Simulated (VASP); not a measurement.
Here is a VASP 6.6.1 calculation.

INCAR

```
PREC = Accurate
ENCUT = 520
EDIFF = 1E-8
ISMEAR = -1
SIGMA = 0.05
LREAL = False
LASPH = True
NELM = 120
ALGO = Normal
ISIF = 2
LWAVE = False
LCHARG = False
GGA = PS
LEFG = True
NBANDS = 30
GGA_COMPAT = False
```

Contents of KPOINTS:

```
regular mesh
0
Gamma
  8 8 11
```

POSCAR

```
IrO2
1.0
    4.4071579031      0.0000000000      0.0000000000
    0.0000000000      4.4071579031      0.0000000000
    0.0000000000      0.0000000000      3.0817778980
Ir O
2 4
Direct
    0.0000000000      0.0000000000      0.0000000000
    0.5000000000      0.5000000000      0.5000000000
    0.3110000000      0.3110000000      0.0000000000
    0.1890000000      0.8110000000      0.5000000000
    0.6890000000      0.6890000000      0.0000000000
    0.8110000000      0.1890000000      0.5000000000
```

Potentials or basis: VASP PAW PBE potentials, release 64 (Ir, O).

Command:

```console
$ cat potpaw_PBE.64/Ir/POTCAR potpaw_PBE.64/O/POTCAR > POTCAR
$ mpirun -np 1 vasp_std > vasp.out
```

Problem. Estimate the largest force.

Solution. 0.862 eV/Å.

Problem. Estimate the band gap on the k mesh.

Solution. Zero (bands 21 and 22 overlap by 1.35 eV).

Stress tensor (GPa, compression positive):
```
17.55  0.00  0.00
 0.00 17.55  0.00
 0.00  0.00 34.95
```

Caveat: the stress differs along the axes, from 18 to 35 GPa; without QUAD_EFG the Cq values of the log hold for a quadrupole moment of 1 mb, not for the nuclei; the PAW data sets were made with another functional, which shifts forces and pressure a little; spin-orbit coupling is left out, which moves the levels of the heavy elements.

Time and hardware: the VASP run behind this (6 atoms in its input) took 3.9 min of wall time on one MPI rank of Intel Xeon 8259CL. The host was shared with other jobs, which can slow a run.
